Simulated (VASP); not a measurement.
# Ni3Ge (Pm-3m) in VASP: notebook

Ni3Ge is run at these levels: LDA; tasks: single point.

All numbers are computed with VASP 6.6.1; they aren't measurements. Logs are shortened: lines on timing, memory, paths and dates and some standing lists are left out, and cuts for length are marked.

### 1 The cell of the first run

It takes space group Pm-3m (No. 221, cubic). The conventional cell has a = 3.530 Å, b = 3.530 Å, c = 3.530 Å, α = 90.00°, β = 90.00°, γ = 90.00°. Ni (site symmetry 4/mmm) has 8 Ni at 2.50 Å and 4 Ge at 2.50 Å within 3.3 Å. Within 3.3 Å of Ge (site symmetry m-3m) lie 12 Ni at 2.50 Å.

### 2 Single point, LDA, collinear spin, ferromagnetic start

Contents of INCAR:

```
ALGO = Normal ; EDIFF = 1E-6
ENCUT = 600 ; GGA_COMPAT = F
ISIF = 2 ; ISMEAR = 0
ISPIN = 2 ; LASPH = T
LCHARG = F ; LMAXMIX = 4
LORBIT = 11 ; LREAL = F
LWAVE = F ; MAGMOM = 2 2 2 0
NBANDS = 34 ; NELM = 200
PREC = Accurate ; SIGMA = 0.1
```

Contents of KPOINTS:

```
k-points
0
Gamma
  6 6 6
```

Contents of POSCAR:

```
Ni3Ge
1.0
    3.5303341067      0.0000000000      0.0000000000
    0.0000000000      3.5303341067      0.0000000000
    0.0000000000      0.0000000000      3.5303341067
Ni Ge
3 1
Direct
    0.5000000000      0.0000000000      0.5000000000
    0.0000000000      0.5000000000      0.5000000000
    0.5000000000      0.5000000000      0.0000000000
    0.0000000000      0.0000000000      0.0000000000
```

Potentials or basis: VASP PAW LDA potentials, release 64 (Ni, Ge_d).

Command:

```console
cat potpaw_LDA.64/Ni/POTCAR potpaw_LDA.64/Ge_d/POTCAR > POTCAR
mpirun -np 1 vasp_std > vasp.out
```

OUTCAR:

```text
EDIFF = 1E-6
   ENCUT = 600
   ISIF = 2
   ISMEAR = 0
   ISPIN = 2
   LASPH = T
   LORBIT = 11
   LREAL = F
   NELM = 200
   PREC = Accurate

 ion  position               nearest neighbor table
   1  0.500  0.000  0.500-   2 2.50   3 2.50   4 2.50   3 2.50   4 2.50   2 2.50   3 2.50   3 2.50
                             2 2.50   4 2.50   4 2.50   2 2.50
   2  0.000  0.500  0.500-   1 2.50   3 2.50   4 2.50   3 2.50   4 2.50   1 2.50   4 2.50   4 2.50
                             1 2.50   3 2.50   3 2.50   1 2.50
   3  0.500  0.500  0.000-   1 2.50   2 2.50   4 2.50   1 2.50   2 2.50   1 2.50   4 2.50   1 2.50
                             2 2.50   4 2.50   2 2.50   4 2.50
   4  0.000  0.000  0.000-   1 2.50   2 2.50   3 2.50   1 2.50   2 2.50   2 2.50   3 2.50   2 2.50
                             1 2.50   3 2.50   1 2.50   3 2.50

  LATTYP: Found a simple cubic cell.
 ALAT       =     3.5303341067

  Lattice vectors:

 A1 = (   3.5303341067,   0.0000000000,   0.0000000000)
 A2 = (   0.0000000000,   3.5303341067,   0.0000000000)
 A3 = (   0.0000000000,   0.0000000000,   3.5303341067)

Analysis of symmetry for initial positions (statically):
=====================================================================
 Subroutine PRICEL returns:
 Original cell was already a primitive cell.

 Routine SETGRP: Setting up the symmetry group for a
 simple cubic supercell.

 Subroutine GETGRP returns: Found 48 space group operations
 (whereof 48 operations were pure point group operations)
 out of a pool of 48 trial point group operations.

The static configuration has the point symmetry O_h .

Analysis of symmetry for dynamics (positions and initial velocities):
=====================================================================
 Subroutine PRICEL returns:
 Original cell was already a primitive cell.

 Routine SETGRP: Setting up the symmetry group for a
 simple cubic supercell.

 Subroutine GETGRP returns: Found 48 space group operations
 (whereof 48 operations were pure point group operations)
 out of a pool of 48 trial point group operations.

The dynamic configuration has the point symmetry O_h .

Analysis of structural, dynamic, and magnetic symmetry:
=====================================================================
 Subroutine PRICEL returns:
 Original cell was already a primitive cell.

 Routine SETGRP: Setting up the symmetry group for a
 simple cubic supercell.

 Subroutine GETGRP returns: Found 48 space group operations
 (whereof 48 operations were pure point group operations)
[... 128 lines left out ...]
   AEXX    =    0.0000 exact exchange contribution
   IVDW    =     0    specifies the selected vdW correction
   LEPSILON=     F    determine dielectric tensor
   LRPA    =     F    only Hartree local field effects (RPA)
 spin polarized calculation
 Gauss-broadening in eV      SIGMA  =   0.10
  energy-cutoff  :      600.00
  volume of cell :       44.00
 maximum number of plane-waves:      1492
   NGX = 15   NGY = 15   NGZ = 15

 number of electron      43.9999972 magnetization      -0.0035674

 number of electron      43.9999972 magnetization       0.0017255

 Free energy of the ion-electron system (eV)
  ---------------------------------------------------
  ext. energy  EPLUGINS =         0.00000000
  ---------------------------------------------------
  free energy    TOTEN  =       -26.36824031 eV

  energy without entropy =      -26.35942215  energy(sigma->0) =      -26.36383123

 E-fermi :  10.0696     XC(G=0): -13.8228

 val. band max:       10.0471374386   @ k =   0.5000   0.5000   0.3333
 cond. band min:      10.0854138568   @ k =   0.0000   0.0000   0.0000
 fundamental gap:      0.0382764182
 Fermi energy:        10.0696292817

 spin component 1

 k-point     1 :       0.0000    0.0000    0.0000
  band No.  band energies     occupation
      1     -14.6688      1.00000
      2     -14.6688      1.00000
      3     -14.6548      1.00000
      4     -14.6548      1.00000
      5     -14.6548      1.00000
      6      -2.4460      1.00000
[... 729 lines left out ...]
     33      30.8671      0.00000
     34      30.8805      0.00000
 Fermi energy:        10.0696292817

 spin component 2

 k-point     1 :       0.0000    0.0000    0.0000
  band No.  band energies     occupation
      1     -14.6689      1.00000
      2     -14.6689      1.00000
      3     -14.6548      1.00000
      4     -14.6548      1.00000
      5     -14.6548      1.00000
      6      -2.4456      1.00000
[... 729 lines left out ...]
     33      30.8694      0.00000
     34      30.9104      0.00000

------------------------ aborting loop because EDIFF is reached ----------------------------------------

  FORCE on cell =-STRESS in cart. coord.  units (eV):
  Direction    XX          YY          ZZ          XY          YZ          ZX
  --------------------------------------------------------------------------------------
  -------------------------------------------------------------------------------------
  Total       -1.9771750     -1.9771750     -1.9771750      0.0000000     -0.0000000     -0.0000000
  in kB      -71.9959848    -71.9959848    -71.9959848      0.0000000     -0.0000000     -0.0000000
  external PRESSURE =     -71.9959848 kB  Pullay stress =       0.0000000 kB

 VOLUME and BASIS-vectors are now :
 -----------------------------------------------------------------------------
  energy-cutoff  :      600.00
  volume of cell :       44.00
      direct lattice vectors                 reciprocal lattice vectors
     3.530334107  0.000000000  0.000000000     0.283259309  0.000000000  0.000000000
     0.000000000  3.530334107  0.000000000     0.000000000  0.283259309  0.000000000
     0.000000000  0.000000000  3.530334107     0.000000000  0.000000000  0.283259309

 POSITION                                       TOTAL-FORCE (eV/Angst)
 -----------------------------------------------------------------------------------
      1.76517      0.00000      1.76517         0.000000      0.000000      0.000000
      0.00000      1.76517      1.76517         0.000000      0.000000      0.000000
      1.76517      1.76517      0.00000         0.000000      0.000000      0.000000
      0.00000      0.00000      0.00000         0.000000      0.000000      0.000000
 -----------------------------------------------------------------------------------
    total drift:                                0.000000      0.000000      0.000000

  FREE ENERGIE OF THE ION-ELECTRON SYSTEM (eV)
  ---------------------------------------------------
  free  energy   TOTEN  =       -26.3682403057 eV

  energy  without entropy=      -26.3594221486  energy(sigma->0) =      -26.36383123

 total charge

# of ion       s       p       d       tot
------------------------------------------
    1        0.476   0.540   8.446   9.463
    2        0.476   0.540   8.446   9.463
    3        0.476   0.540   8.446   9.463
    4        1.103   1.241  10.142  12.486
--------------------------------------------------
tot          2.531   2.863  35.481  40.874

 magnetization (x)

# of ion       s       p       d       tot
------------------------------------------
    1        0.000   0.000   0.000   0.000
    2        0.000   0.000   0.000   0.000
    3        0.000   0.000   0.000   0.000
    4       -0.000   0.000   0.000   0.000
--------------------------------------------------
tot         -0.000   0.000   0.000   0.000
```

It took 32 s on 1 thread of Intel Xeon (Emerald Rapids), shared host; peak memory 0.18 GiB.

Results:

| Item | Value |
| --- | --- |
| Free energy | -26.3682 eV |
| Pressure | -7.2 GPa |
| Band gap on the k mesh | zero (filled and empty bands overlap) |
| Net moment | 0.00 μB per cell |
| Valence electrons inside the program's atomic spheres | Ni 9.46; Ge 12.49 |

Caveat: the cell stands under tension; the moments typed at the start vanished in this run.

### 3 Single point, LDA

This run uses another cell than the first one, of 10.63 Å³/atom.

Contents of INCAR:

```
SYSTEM = Ni3Ge
  PREC = Accurate
  ENCUT = 600
  EDIFF = 1E-6
  ISMEAR = -1
  SIGMA = 0.15
  LREAL = .FALSE.
  LASPH = .TRUE.
  NELM = 120
  ALGO = Normal
  ISIF = 2
  LWAVE = .FALSE.
  LCHARG = .FALSE.
  GGA = CA
  NBANDS = 30
  GGA_COMPAT = .FALSE.
```

Contents of KPOINTS:

```
Automatic mesh
0
G
  12 12 12
  0 0 0
```

Contents of POSCAR:

```
Ni3Ge
1.0
    3.4905407635      0.0000000000      0.0000000000
    0.0000000000      3.4905407635      0.0000000000
    0.0000000000      0.0000000000      3.4905407635
Ni Ge
3 1
Direct
    0.5000000000      0.0000000000      0.5000000000
    0.0000000000      0.5000000000      0.5000000000
    0.5000000000      0.5000000000      0.0000000000
    0.0000000000      0.0000000000      0.0000000000
```

Potentials or basis: VASP PAW LDA potentials, release 64 (Ni, Ge_d).

Command:

```console
cat potpaw_LDA.64/Ni/POTCAR potpaw_LDA.64/Ge_d/POTCAR > POTCAR
mpirun -np 1 vasp_std > vasp.out
```

It took 64 s on 1 thread of Intel Xeon (Emerald Rapids), shared host; peak memory 0.22 GiB.

It converged, with:

| Item | Value |
| --- | --- |
| Free energy | -26.4709 eV |
| Pressure | 0.5 GPa |
| Band gap on the k mesh | zero (bands 22 and 23 overlap by 0.24 eV) |

Levels at points of the mesh, in eV from the Fermi level:
| k point | band 19 | band 20 | band 21 | band 22 | band 23 | band 24 | band 25 | band 26 |
| --- | --- | --- | --- | --- | --- | --- | --- | --- |
| (0.00, 0.00, 0.00) | -0.71 | -0.71 | -0.40 | -0.08 | -0.08 | -0.08 | 4.13 | 7.07 |
| (0.50, 0.00, 0.00) | -1.41 | -1.30 | -0.66 | -0.08 | 3.66 | 3.66 | 4.81 | 5.85 |
| (0.50, 0.50, 0.00) | -1.34 | -1.27 | -1.10 | -1.08 | 0.57 | 0.57 | 5.83 | 6.60 |
| (0.50, 0.50, 0.50) | -1.33 | -1.33 | -0.62 | -0.32 | -0.32 | -0.32 | 0.69 | 4.32 |

Spin polarisation is off, so any magnetic state and its effect on volume and gap are missing.

The gap in the log of VASP goes by the Fermi energy; the results here count the filled bands.